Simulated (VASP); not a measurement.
# Al16SbN15 (a cell with a defect) in VASP: relaxation of the atoms with PBE

Aim: the relaxation of the atoms of Al16SbN15 (a cell with a defect) with PBE.

Program: VASP 6.6.1. These are calculated values, not measurements. Logs are shortened: lines on timing, memory, paths and dates and some standing lists are left out, and cuts for length are marked.

## 1. The cell of the first run

The cell holds a defect, 32 atoms: a = 6.260 Å, b = 6.260 Å, c = 10.035 Å, α = 90.00°, β = 90.00°, γ = 120.00°.

## 2. Relaxation of the atoms, PBE

Contents of INCAR:

```
  PREC = Accurate
  ENCUT = 520
  EDIFF = 1E-7
  ISMEAR = -1
  SIGMA = 0.01
  LREAL = Auto
  LASPH = T
  NELM = 120
  ALGO = Normal
  ISIF = 2
  LWAVE = F
  LCHARG = F
  GGA = PE
  IBRION = 2
  NSW = 100
  EDIFFG = -0.03
  NELECT = 127.0
  GGA_COMPAT = F
  NELMIN = 4
```

Contents of KPOINTS:

```
Automatic mesh
0
Gamma
  1 1 1
  0.25 0.25 0.25
```

Contents of POSCAR:

```
Al16SbN15
1.0
    6.2595139100      0.0000000600      0.0000000000
   -3.1297570100      5.4208980300      0.0000000000
    0.0000000000      0.0000000000     10.0348065900
Al N Sb
16 15 1
Direct
    0.3333333300      0.1666666700      0.2496176900
    0.1666666700      0.3333333300      0.4996176900
    0.3333333300      0.1666666700      0.7496176900
    0.1666666700      0.3333333300      0.9996176900
    0.3333333300      0.6666666700      0.2496176900
    0.1666666700      0.8333333300      0.4996176900
    0.3333333300      0.6666666700      0.7496176900
    0.1666666700      0.8333333300      0.9996176900
    0.8333333300      0.1666666700      0.2496176900
    0.6666666700      0.3333333300      0.4996176900
    0.8333333300      0.1666666700      0.7496176900
    0.6666666700      0.3333333300      0.9996176900
    0.8333333300      0.6666666700      0.2496176900
    0.6666666700      0.8333333300      0.4996176900
    0.8333333300      0.6666666700      0.7496176900
    0.6666666700      0.8333333300      0.9996176900
    0.3333333300      0.1666666700      0.4403823100
    0.1666666700      0.3333333300      0.1903823100
    0.3333333300      0.1666666700      0.9403823100
    0.1666666700      0.3333333300      0.6903823100
    0.3333333300      0.6666666700      0.4403823100
    0.1666666700      0.8333333300      0.1903823100
    0.3333333300      0.6666666700      0.9403823100
    0.1666666700      0.8333333300      0.6903823100
    0.8333333300      0.1666666700      0.4403823100
    0.6666666700      0.3333333300      0.1903823100
    0.8333333300      0.1666666700      0.9403823100
    0.6666666700      0.3333333300      0.6903823100
    0.6666666700      0.8333333300      0.1903823100
    0.8333333300      0.6666666700      0.9403823100
    0.6666666700      0.8333333300      0.6903823100
    0.8333333300      0.6666666700      0.4403823100
```

Potentials or basis: VASP PAW PBE potentials, release 64 (Al, N, Sb).

Started as:

```console
cat potpaw_PBE.64/Al/POTCAR potpaw_PBE.64/N/POTCAR potpaw_PBE.64/Sb/POTCAR > POTCAR
mpirun -np 1 vasp_std > vasp.out
```

OUTCAR:

```text
PREC = Accurate
   ENCUT = 520
   EDIFF = 1E-7
   ISMEAR = -1
   LREAL = Auto
   LASPH = T
   NELM = 120
   ISIF = 2
   GGA = PE
   IBRION = 2
   NSW = 100
   EDIFFG = -0.03
   NELECT = 127.0
   NELMIN = 4

 ion  position               nearest neighbor table
   1  0.333  0.167  0.250-  18 1.90  26 1.90  22 1.90  17 1.91   2 3.09   4 3.09  10 3.09  12 3.09
                             6 3.09   8 3.09  13 3.13  13 3.13   9 3.13   9 3.13   5 3.13   5 3.13
   2  0.167  0.333  0.500-  17 1.90  25 1.90  21 1.90  20 1.91   1 3.09   3 3.09   9 3.09  11 3.09
                             5 3.09   7 3.09  14 3.13  14 3.13  10 3.13  10 3.13   6 3.13   6 3.13
   3  0.333  0.167  0.750-  20 1.90  28 1.90  24 1.90  19 1.91   2 3.09   4 3.09  10 3.09  12 3.09
                             6 3.09   8 3.09  15 3.13  15 3.13  11 3.13  11 3.13   7 3.13   7 3.13
   4  0.167  0.333  1.000-  19 1.90  27 1.90  23 1.90  18 1.91   1 3.09   3 3.09   9 3.09  11 3.09
                             5 3.09   7 3.09  16 3.13  16 3.13  12 3.13  12 3.13   8 3.13   8 3.13
   5  0.333  0.667  0.250-  22 1.90  29 1.90  18 1.90  21 1.91   6 3.09   8 3.09  14 3.09  16 3.09
                             2 3.09   4 3.09   9 3.13   9 3.13  13 3.13  13 3.13   1 3.13   1 3.13
   6  0.167  0.833  0.500-  21 1.90  32 1.90  17 1.90  24 1.91   5 3.09   7 3.09  13 3.09  15 3.09
                             1 3.09   3 3.09  10 3.13  10 3.13  14 3.13  14 3.13   2 3.13   2 3.13
   7  0.333  0.667  0.750-  24 1.90  31 1.90  20 1.90  23 1.91   6 3.09   8 3.09  14 3.09  16 3.09
                             2 3.09   4 3.09  11 3.13  11 3.13  15 3.13  15 3.13   3 3.13   3 3.13
   8  0.167  0.833  1.000-  23 1.90  30 1.90  19 1.90  22 1.91   5 3.09   7 3.09  13 3.09  15 3.09
                             1 3.09   3 3.09  12 3.13  12 3.13  16 3.13  16 3.13   4 3.13   4 3.13
   9  0.833  0.167  0.250-  26 1.90  18 1.90  29 1.90  25 1.91  10 3.09  12 3.09   2 3.09   4 3.09
[... 15 lines left out ...]
  17  0.333  0.167  0.440-   2 1.90  10 1.90   6 1.90   1 1.91
  18  0.167  0.333  0.190-   1 1.90   9 1.90   5 1.90   4 1.91
  19  0.333  0.167  0.940-   4 1.90  12 1.90   8 1.90   3 1.91
  20  0.167  0.333  0.690-   3 1.90  11 1.90   7 1.90   2 1.91
  21  0.333  0.667  0.440-   6 1.90  14 1.90   2 1.90   5 1.91
  22  0.167  0.833  0.190-   5 1.90  13 1.90   1 1.90   8 1.91
  23  0.333  0.667  0.940-   8 1.90  16 1.90   4 1.90   7 1.91
  24  0.167  0.833  0.690-   7 1.90  15 1.90   3 1.90   6 1.91
  25  0.833  0.167  0.440-  10 1.90   2 1.90  14 1.90   9 1.91
  26  0.667  0.333  0.190-   9 1.90   1 1.90  13 1.90  12 1.91
  27  0.833  0.167  0.940-  12 1.90   4 1.90  16 1.90  11 1.91
  28  0.667  0.333  0.690-  11 1.90   3 1.90  15 1.90  10 1.91
  29  0.667  0.833  0.190-  13 1.90   5 1.90   9 1.90  16 1.91
  30  0.833  0.667  0.940-  16 1.90   8 1.90  12 1.90  15 1.91
  31  0.667  0.833  0.690-  15 1.90   7 1.90  11 1.90  14 1.91
  32  0.833  0.667  0.440-  14 1.90   6 1.90  10 1.90  13 1.91  15 3.10

  LATTYP: Found a hexagonal cell.
 ALAT       =     6.2595139100
 C/A-ratio  =     1.6031287308

  Lattice vectors:

 A1 = (   6.2595139100,   0.0000000600,   0.0000000000)
 A2 = (  -3.1297570100,   5.4208980300,   0.0000000000)
 A3 = (   0.0000000000,   0.0000000000,  10.0348065900)

Analysis of symmetry for initial positions (statically):
[... 200 lines left out ...]
   NGX = 23   NGY = 23   NGZ = 37

--------------------------------------- Ionic step        1  -------------------------------------------

 number of electron     126.9999984 magnetization

 Free energy of the ion-electron system (eV)
  ---------------------------------------------------
  ext. energy  EPLUGINS =         0.00000000
  ---------------------------------------------------
  free energy    TOTEN  =      -220.94683356 eV

  energy without entropy =     -220.93297062  energy(sigma->0) =     -220.93990209

------------------------ aborting loop because EDIFF is reached ----------------------------------------

  FORCE on cell =-STRESS in cart. coord.  units (eV):
  Direction    XX          YY          ZZ          XY          YZ          ZX
  --------------------------------------------------------------------------------------
  -------------------------------------------------------------------------------------
  Total       39.3649575     39.3649575     41.9168679     -0.0000000      0.0000000      0.0000000
  in kB      185.2249618    185.2249617    197.2325323     -0.0000001      0.0000000      0.0000000
  external PRESSURE =     189.2274853 kB  Pullay stress =       0.0000000 kB
[... 179 lines left out ...]
  FREE ENERGIE OF THE ION-ELECTRON SYSTEM (eV)
  ---------------------------------------------------
  free  energy   TOTEN  =      -232.7649708856 eV

  energy  without entropy=     -232.7495246724  energy(sigma->0) =     -232.75724778

[... ionic steps 4 to 21 ...]

--------------------------------------- Ionic step       22  -------------------------------------------

 number of electron     127.0000003 magnetization

------------------------ aborting loop because EDIFF is reached ----------------------------------------
[... 127 lines left out ...]
--------------------------------------- Ionic step       24  -------------------------------------------

 number of electron     127.0000003 magnetization

 Free energy of the ion-electron system (eV)
  ---------------------------------------------------
  ext. energy  EPLUGINS =         0.00000000
  ---------------------------------------------------
  free energy    TOTEN  =      -235.00909989 eV

  energy without entropy =     -234.99486104  energy(sigma->0) =     -235.00198046

 E-fermi :   8.0354     XC(G=0): -10.9941

 val. band max:        8.0353115898   @ k =   0.2500   0.2500   0.2500
 cond. band min:      10.5790311219   @ k =   0.2500   0.2500   0.2500
 fundamental gap:      2.5437195322
 Fermi energy:         8.0354205713

 k-point     1 :       0.2500    0.2500    0.2500
  band No.  band energies     occupation
      1      -8.2014      2.00000
      2      -7.7333      2.00000
      3      -7.5528      2.00000
      4      -7.4803      2.00000
      5      -7.1312      2.00000
      6      -7.0820      2.00000
[... 67 lines left out ...]
     74      13.2972      0.00000
     75      13.5493      0.00000
 [bands above 75 left out]

------------------------ aborting loop because EDIFF is reached ----------------------------------------

  FORCE on cell =-STRESS in cart. coord.  units (eV):
  Direction    XX          YY          ZZ          XY          YZ          ZX
  --------------------------------------------------------------------------------------
  -------------------------------------------------------------------------------------
  Total       13.5022298     13.5022298     25.7549903     -0.0000000      0.0000000      0.0000000
  in kB       63.5323943     63.5323943    121.1856281     -0.0000000      0.0000000      0.0000000
  external PRESSURE =      82.7501389 kB  Pullay stress =       0.0000000 kB
[... 47 lines left out ...]
  FREE ENERGIE OF THE ION-ELECTRON SYSTEM (eV)
  ---------------------------------------------------
  free  energy   TOTEN  =      -235.0090998907 eV

  energy  without entropy=     -234.9948610379  energy(sigma->0) =     -235.00198046

 reached required accuracy - stopping structural energy minimisation
```

OSZICAR:

```text
N       E                     dE             d eps       ncg     rms          rms(c)
DAV:   1     0.595773530178E+03    0.59577E+03   -0.58146E+04   160   0.142E+03
DAV:   2    -0.192857120095E+03   -0.78863E+03   -0.76620E+03   200   0.275E+02
DAV:   3    -0.252322157313E+03   -0.59465E+02   -0.59071E+02   184   0.845E+01
[... 306 lines left out ...]
DAV:   4    -0.235009101819E+03    0.51333E-05   -0.27660E-05   184   0.171E-02    0.928E-03
DAV:   5    -0.235009100021E+03    0.17981E-05   -0.63741E-06   192   0.105E-02    0.431E-03
DAV:   6    -0.235009099895E+03    0.12570E-06   -0.22025E-06   208   0.730E-03    0.293E-03
DAV:   7    -0.235009099912E+03   -0.16884E-07   -0.10948E-06   176   0.398E-03    0.167E-03
DAV:   8    -0.235009099891E+03    0.21078E-07   -0.12363E-07   104   0.142E-03
  24 F= -.23500910E+03 E0= -.23500198E+03  d E =-.183669E-03
```

Run time: 22 min. Hardware: 1 thread of Oxide Virtual Turin-like, shared host; peak memory 0.46 GiB.

What came out:

```yaml
Free_energy: -235.0091 eV
Energy_gained_by_relaxing: 439.4 meV/atom
Ionic_steps: 24
Largest_force_after_relaxing: 0.014 eV/Å
```

Forces in eV/Å, atoms in the order of the input:
```
Al  -0.002  0.001  0.002
Al   0.000  0.000  0.012
Al   0.000  0.000 -0.005
Al   0.000  0.000  0.002
Al   0.000 -0.002  0.002
Al   0.003  0.001 -0.001
Al   0.000  0.000 -0.005
Al   0.000  0.000  0.006
Al   0.002  0.001  0.002
Al   0.000 -0.003 -0.001
Al   0.000  0.000 -0.005
Al   0.000  0.000  0.006
Al   0.000  0.000  0.010
Al  -0.003  0.001 -0.001
Al   0.000  0.000  0.002
Al   0.000  0.000  0.006
N   -0.001  0.000  0.006
N    0.000  0.000 -0.007
N    0.000  0.000 -0.004
N    0.000  0.000  0.007
N    0.000 -0.001  0.006
N    0.002  0.001 -0.002
N    0.000  0.000 -0.004
N   -0.002 -0.001 -0.002
N    0.001  0.000  0.006
N    0.000 -0.002 -0.002
N    0.000  0.000 -0.004
N    0.000  0.003 -0.002
N   -0.002  0.001 -0.002
N    0.000  0.000 -0.012
N    0.002 -0.001 -0.002
Sb   0.000  0.000 -0.014
```

Step by step:
```tsv
step	energy change (eV)	largest force (eV/Å)	pressure (GPa)
1	0.0000	18.9789	18.92
2	11.1805	44.6541	23.19
3	-11.8181	4.0711	10.58
4	-12.2072	2.0594	10.72
5	-12.2396	2.6302	10.83
6	-12.9872	2.4743	10.16
7	-13.0018	2.8872	10.13
8	-13.4607	1.5941	9.48
9	-13.4856	1.4719	9.36
10	-13.8574	0.8277	8.80
11	-13.8766	0.8551	8.68
12	-13.9752	0.9006	8.69
13	-13.9831	0.6027	8.67
14	-14.0282	0.2229	8.47
15	-14.0291	0.2328	8.45
16	-14.0513	0.2335	8.37
17	-14.0552	0.2356	8.32
18	-14.0589	0.1720	8.26
19	-14.0602	0.1067	8.28
20	-14.0617	0.0636	8.27
21	-14.0617	0.0621	8.27
22	-14.0621	0.0338	8.27
23	-14.0621	0.0338	8.27
24	-14.0623	0.0137	8.28
```

Final structure:
```cif
data_structure
_symmetry_space_group_name_H-M 'P 1'
_symmetry_Int_Tables_number 1
_cell_length_a 6.2595
_cell_length_b 6.2595
_cell_length_c 10.0348
_cell_angle_alpha 90.000
_cell_angle_beta 90.000
_cell_angle_gamma 120.000
_cell_volume 340.50
loop_
_atom_site_label
_atom_site_type_symbol
_atom_site_fract_x
_atom_site_fract_y
_atom_site_fract_z
_atom_site_occupancy
Al1 Al 0.33577 0.16423 0.24992 1
Al2 Al 0.16667 0.33333 0.49994 1
Al3 Al 0.32829 0.17171 0.75730 1
Al4 Al 0.16667 0.33333 0.00945 1
Al5 Al 0.33577 0.67154 0.24992 1
Al6 Al 0.20905 0.85453 0.52309 1
Al7 Al 0.32829 0.65658 0.75730 1
Al8 Al 0.18443 0.84221 0.99099 1
Al9 Al 0.82846 0.16423 0.24992 1
Al10 Al 0.64547 0.29095 0.52309 1
Al11 Al 0.84342 0.17171 0.75730 1
Al12 Al 0.65779 0.31557 0.99099 1
Al13 Al 0.83333 0.66667 0.16664 1
Al14 Al 0.64547 0.85453 0.52309 1
Al15 Al 0.83333 0.66667 0.75523 1
Al16 Al 0.65779 0.84221 0.99099 1
N1 N 0.33520 0.16480 0.44389 1
N2 N 0.16667 0.33333 0.19784 1
N3 N 0.32852 0.17148 0.94041 1
N4 N 0.16667 0.33333 0.68911 1
N5 N 0.33520 0.67040 0.44389 1
N6 N 0.18210 0.84105 0.17647 1
N7 N 0.32852 0.65704 0.94041 1
N8 N 0.17229 0.83614 0.70624 1
N9 N 0.82960 0.16480 0.44389 1
N10 N 0.65895 0.31790 0.17647 1
N11 N 0.84296 0.17148 0.94041 1
N12 N 0.66386 0.32771 0.70624 1
N13 N 0.65895 0.84105 0.17647 1
N14 N 0.83333 0.66667 0.95166 1
N15 N 0.66386 0.83614 0.70624 1
Sb1 Sb 0.83333 0.66667 0.40520 1
```

Caveat: the k points lie up to 1.16 Å⁻¹ apart, too coarse for converged energies and pressures of a metal; the cell carries a net charge on a neutralising background, which shifts energy and pressure; the cell is charged against a uniform background, so pressure and absolute levels hang on convention; spin-orbit coupling is left out, which moves the levels of the heavy elements; an odd number of electrons without spin polarisation forces a metal; a magnetic or distorted state may lie lower.
